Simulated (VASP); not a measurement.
A run of VASP 6.6.1:

Contents of INCAR:

```
SYSTEM = F
PREC = Accurate ; ENCUT = 520
EDIFF = 1E-6 ; ISMEAR = -1
SIGMA = 0.05 ; LREAL = .False.
LASPH = .True. ; NELM = 80
ALGO = Normal ; ISIF = 2
LWAVE = .False. ; LCHARG = .False.
GGA = PE ; NBANDS = 10
```

File KPOINTS:

```
regular mesh
0
Gamma
  16 16 16
  0 0 0
```

Contents of POSCAR:

```
F
1.0
    0.0000000000      1.6940782542      1.6940782542
    1.6940782542      0.0000000000      1.6940782542
    1.6940782542      1.6940782542      0.0000000000
F
1
Direct
    0.0000000000      0.0000000000      0.0000000000
```

Potentials or basis: VASP PAW PBE potentials, release 64 (F).

The run is started by

```console
$ cat potpaw_PBE.64/F/POTCAR > POTCAR
$ mpirun -np 1 vasp_std > vasp.out
```

Hardware: 1 thread of Intel Xeon 6975P-C (shared host).

Problem. Estimate the wall time of this run.

Solution. It took 14 s on 1 thread of Intel Xeon 6975P-C (shared host), peak memory 0.12 GiB. Counts: scf iterations 10, k points 145.
